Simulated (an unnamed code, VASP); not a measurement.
# One calculation of Sr2Ga, two programs

```
Ga Sr
1.0
     0.00000    0.00000    6.04151
     3.81731   -3.81731    3.02076
     3.81731    3.81731   -3.02076
Ga Sr
2 4
Cartesian
  0.0000 0.0000 1.5104
  0.0000 0.0000 4.5311
  5.0389 1.2215 3.0208
  2.5958 1.2215 0.0000
  2.5958 -1.2215 3.0208
  5.0389 -1.2215 6.0415
```

Alike in both runs: task single point; functional r2SCAN; k mesh 7 × 7 × 7; no spin polarisation.

|  | VASP | unnamed code |
| --- | --- | --- |
| version | VASP 6.6.1 | unnamed code |
| potentials or method | VASP PAW PBE potentials, release 64 (Ga_d, Sr_sv) | PAW plane waves |
| plane-wave cutoff (eV) | 520 | 500 |
| occupations | fermi-dirac, width 0.1 eV | fermi-dirac |
| valence electrons in the cell | 66 | 66 |

```csv
,VASP,unnamed code,unnamed code less VASP
pressure (GPa),9.0,8.9,-0.10
"traceless stress, the component that is largest in VASP (GPa)",2.04,2.07,+0.037
rms of the force components (eV/Å),0.418,0.419,+0.0012
```

VASP's potentials were made for PBE, not for r2SCAN. Atom by atom the forces differ by 0.001 eV/Å (rms over components).
